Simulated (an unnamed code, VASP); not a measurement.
**Two plane-wave programs on B**

Contents of POSCAR:

```
B
1.0
    2.4492492791      1.4140747306      4.1816907384
   -2.4492492791      1.4140747306      4.1816907384
    0.0000000000     -2.8281494612      4.1816907384
B
12
Direct
    0.0102816520      0.6540688529      0.0102816520
    0.0102816520      0.0102816520      0.6540688529
    0.6540688529      0.0102816520      0.0102816520
    0.9897183480      0.3459311471      0.9897183480
    0.3459311471      0.9897183480      0.9897183480
    0.9897183480      0.9897183480      0.3459311471
    0.2210351401      0.6306102233      0.2210351401
    0.2210351401      0.2210351401      0.6306102233
    0.6306102233      0.2210351401      0.2210351401
    0.7789648599      0.3693897767      0.7789648599
    0.3693897767      0.7789648599      0.7789648599
    0.7789648599      0.7789648599      0.3693897767
```

Contents of INCAR.step1:

```
  ALGO = Normal
  EDIFF = 1E-5
  ENCUT = 520
  GGA = PE
  ISIF = 2
  ISMEAR = -1
  KPAR = 4
  LASPH = True
  LCHARG = False
  LREAL = False
  LWAVE = True
  NBANDS = 30
  NELM = 100
  PREC = Accurate
  SIGMA = 0.01
```

The input INCAR.step2:

```
  AEXX = 0.25
  ALGO = Normal
  EDIFF = 1E-6
  ENCUT = 520
  GGA = PE
  ISIF = 2
  ISMEAR = -1
  ISTART = 1
  KPAR = 4
  LASPH = True
  LCHARG = False
  LHFCALC = True
  LREAL = False
  LWAVE = False
  NBANDS = 30
  NELM = 100
  PREC = Accurate
  PRECFOCK = Fast
  SIGMA = 0.01
```

Contents of KPOINTS:

```
k-points
0
Gamma
  5 5 5
```

Input for the unnamed code:

```yaml
crystal:
  lattice:
    - [2.4492492791, 1.4140747306, 4.1816907384]
    - [-2.4492492791, 1.4140747306, 4.1816907384]
    - [0.0, -2.8281494612, 4.1816907384]
  atoms:
    - { symbol: B, position: [0.010281652, 0.6540688529, 0.010281652] }
    - { symbol: B, position: [0.010281652, 0.010281652, 0.6540688529] }
    - { symbol: B, position: [0.6540688529, 0.010281652, 0.010281652] }
    - { symbol: B, position: [0.989718348, 0.3459311471, 0.989718348] }
    - { symbol: B, position: [0.3459311471, 0.989718348, 0.989718348] }
    - { symbol: B, position: [0.989718348, 0.989718348, 0.3459311471] }
    - { symbol: B, position: [0.2210351401, 0.6306102233, 0.2210351401] }
    - { symbol: B, position: [0.2210351401, 0.2210351401, 0.6306102233] }
    - { symbol: B, position: [0.6306102233, 0.2210351401, 0.2210351401] }
    - { symbol: B, position: [0.7789648599, 0.3693897767, 0.7789648599] }
    - { symbol: B, position: [0.3693897767, 0.7789648599, 0.7789648599] }
    - { symbol: B, position: [0.7789648599, 0.7789648599, 0.3693897767] }
basis:
  ecutwfc: 420
  xc_grid: 2
hamiltonian:
  xc: pbe0
  pseudopotentials: { kind: paw, paw: { folder: soft_1 } }
kpoints:
  mp_grid: { grid: [5, 5, 5] }
scf:
  occupations: { method: fermi_dirac, width: 0.01 }
  max_iter: 150
output:
  forces: true
  stress: true
checkpoint:
  write: "../pbe0.run"
  compress: false
  write_wavefunctions: false
  write_every: 100000
```

Alike in both runs: task single point; functional PBE0; k mesh 5 × 5 × 5; occupations fermi-dirac, width 0.01 eV; no spin polarisation.

```csv
,VASP,unnamed code
version,VASP 6.6.1,unnamed code
potentials or method,"VASP PAW PBE potentials, release 64 (B)",plane-wave PAW DFT
plane-wave cutoff (eV),520,420
valence electrons in the cell,36,36
```

```tsv
	VASP	unnamed code	unnamed code less VASP
gap on the k mesh at the Fermi level (eV)	2.74	2.73	-0.013
pressure (GPa)	-3.3	-3.3	-0.05
traceless stress, the component that is largest in VASP (GPa)	0.12	0.15	+0.027
rms of the force components (eV/Å)	0.063	0.072	+0.0093
```

Atom by atom the forces differ by 0.010 eV/Å (rms over components). The unnamed code's warnings: stress exchange threshold loose, stress scf threshold loose.

Run times:

|  | unnamed code | VASP |
| --- | --- | --- |
| wall time | 34 s | not given |
| run on | 2 threads | 4 cores (one MPI rank each) |
| processor | AMD EPYC 7R13 (Zen 3) | Intel Xeon 6975P-C (Granite Rapids) |
| GPUs | 1 NVIDIA H100 GPU | none |
| launch command | not recorded | `mpirun -np 4 vasp_std > vasp.out` |

Each time is that of a single run on a host shared with other jobs, which can slow it. A time includes anything else that the run computed. The unnamed code was a development build. These times show the scale of the cost.
